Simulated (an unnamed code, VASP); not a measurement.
Two plane-wave programs on Mg3BiSb

File INCAR:

```
PREC = Accurate ; ENCUT = 520
EDIFF = 1E-6 ; ISMEAR = -1
SIGMA = 0.02 ; LREAL = F
LASPH = T ; NELM = 80
ALGO = Normal ; ISIF = 2
LWAVE = F ; LCHARG = T
GGA = PE ; LELF = T
LVHAR = T ; NBANDS = 21
```

KPOINTS

```
regular mesh
0
Gamma
  6 6 4
```

Contents of POSCAR:

```
Mg3BiSb
1.0
    4.6998268772      0.0000000000      0.0000000000
   -2.3499134386      4.0701694691      0.0000000000
    0.0000000000      0.0000000000      7.4223238580
Mg Sb Bi
3 1 1
Direct
    0.0000000000      0.0000000000      0.0056903619
    0.3333333333      0.6666666667      0.3652097294
    0.6666666667      0.3333333333      0.6252014709
    0.6666666667      0.3333333333      0.2248053947
    0.3333333333      0.6666666667      0.7790930431
```

Input for the unnamed code:

```yaml
crystal:
  lattice:
    - [4.6998268772, 0.0, 0.0]
    - [-2.3499134386, 4.0701694691, 0.0]
    - [0.0, 0.0, 7.422323858]
  atoms:
    - { symbol: Mg, position: [0.0, 0.0, 0.0056903619] }
    - { symbol: Mg, position: [0.3333333333, 0.6666666667, 0.3652097294] }
    - { symbol: Mg, position: [0.6666666667, 0.3333333333, 0.6252014709] }
    - { symbol: Sb, position: [0.6666666667, 0.3333333333, 0.2248053947] }
    - { symbol: Bi, position: [0.3333333333, 0.6666666667, 0.7790930431] }
kpoints:
  mp_grid: { grid: [6, 6, 4] }
hamiltonian:
  xc: pbe
scf:
  occupations: { method: fermi_dirac, width: 0.02 }
  n_extra_bands: 5
output:
  forces: true
  stress: true
  eigenvalues: true
```

Alike in both runs: task single point; functional PBE; k mesh 6 × 6 × 4; occupations fermi-dirac, width 0.02 eV; no spin polarisation.

|  | VASP | unnamed code |
| --- | --- | --- |
| version | VASP 6.6.1 | unnamed code |
| potentials or method | VASP PAW PBE potentials, release 64 (Mg, Sb, Bi_d) | plane waves, PAW |
| plane-wave cutoff (eV) | 520 | 420 |
| valence electrons in the cell | 26 | 60 |

```csv
,VASP,unnamed code,unnamed code less VASP
pressure (GPa),-1.2,-1.1,+0.05
rms of the force components (eV/Å),0.019,0.020,+0.0009
```

Atom by atom the forces differ by 0.005 eV/Å (rms over components). VASP's potentials hold 26 valence electrons a cell and the unnamed code's 60, so a difference there can come from the potentials and not from the codes.

Neither program's run includes spin-orbit coupling.

How long it took:

- unnamed code: 5.3 s of wall time on 2 threads of an Arm Neoverse V1, started by `dft run input.yaml --threads 2 --pin off --max-ram 3686MiB --backend cpu --events-out ev --progress --plain --runs-dir out`.

Each run was timed once on a shared host, so it is rough. A time includes anything else that the run computed. The unnamed code was a development build. These times show the scale of the cost.
